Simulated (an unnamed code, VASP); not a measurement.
# GaN in VASP and in the unnamed code

File INCAR:

```
PREC     = Accurate       # precision mode
ENCUT    = 520            # plane-wave cutoff, eV
EDIFF    = 1E-6           # SCF threshold, eV
ISMEAR   = 0              # smearing method
SIGMA    = 0.05           # smearing width, eV
LREAL    = False          # projectors in reciprocal space
LASPH    = True           # aspherical terms in the spheres
NELM     = 100            # most SCF steps
ALGO     = Normal         # electronic algorithm
ISIF     = 2              # what is computed and relaxed
LWAVE    = False          # write WAVECAR
LCHARG   = False          # write CHGCAR
GGA      = PE             # functional
NBANDS   = 26             # bands
```

KPOINTS

```
regular mesh
0
Gamma
  12 12 6
```

POSCAR

```
GaN
1.0
    3.1799996605      0.0000000000      0.0000000000
   -1.5899998303      2.7539604900      0.0000000000
    0.0000000000      0.0000000000      5.1660000000
Ga N
2 2
Direct
    0.3333333333      0.6666666667      0.0580720093
    0.6666666667      0.3333333333      0.5000000000
    0.3333333333      0.6666666667      0.3750000000
    0.6666666667      0.3333333333      0.8750000000
```

Input for the unnamed code:

```yaml
crystal:
  lattice:
    - [3.1799996605, 0.0, 0.0]
    - [-1.5899998303, 2.75396049, 0.0]
    - [0.0, 0.0, 5.166]
  atoms:
    - { symbol: Ga, position: [0.3333333333, 0.6666666667, 0.0580720093] }
    - { symbol: Ga, position: [0.6666666667, 0.3333333333, 0.5] }
    - { symbol: "N", position: [0.3333333333, 0.6666666667, 0.375] }
    - { symbol: "N", position: [0.6666666667, 0.3333333333, 0.875] }
basis:
  ecutwfc: 420
kpoints:
  mp_grid: { grid: [12, 12, 6] }
hamiltonian:
  xc: pbe
scf:
  occupations: { method: gaussian, width: 0.05 }
output:
  forces: true
  stress: true
  eigenvalues: true
```

Alike in both runs: task single point; functional PBE; k mesh 12 × 12 × 6; occupations gaussian, width 0.05 eV; no spin polarisation.

```csv
,VASP,unnamed code
version,VASP 6.6.1,unnamed code
potentials or method,"VASP PAW PBE potentials, release 64 (Ga_d, N), cutoff 520 eV","scalar-relativistic, plane waves, PAW"
valence electrons in the cell,36,36
```

```tsv
	VASP	unnamed code	unnamed code less VASP
gap on the k mesh at the Fermi level (eV)	0.89	0.90	+0.015
least direct gap on the mesh (eV)	0.89	0.90	+0.015
pressure (GPa)	16.5	16.7	+0.18
traceless stress, the component that is largest in VASP (GPa)	25.49	26.18	+0.688
rms of the force components (eV/Å)	3.939	4.002	+0.0626
```

Atom by atom the forces differ by 0.070 eV/Å (rms over components). The functional is the same, so the differences come from potentials, cutoffs and numerics.

How long it took:

|  | VASP | unnamed code |
| --- | --- | --- |
| wall time | not given | 3.1 s |
| run on | 1 core | 2 threads |
| processor | AMD EPYC 7R13 | Intel Xeon Platinum 8488C (Sapphire Rapids) |
| launch command | `mpirun -np 1 vasp_std > vasp.out` | `dft run input.yaml --threads 2 --pin off --max-ram 5120MiB --backend cpu --events-out ev --progress --plain --runs-dir out` |

Each time is that of a single run on a host shared with other jobs, which can slow it. A run may also have computed things that aren't shown. The unnamed code was a development build.
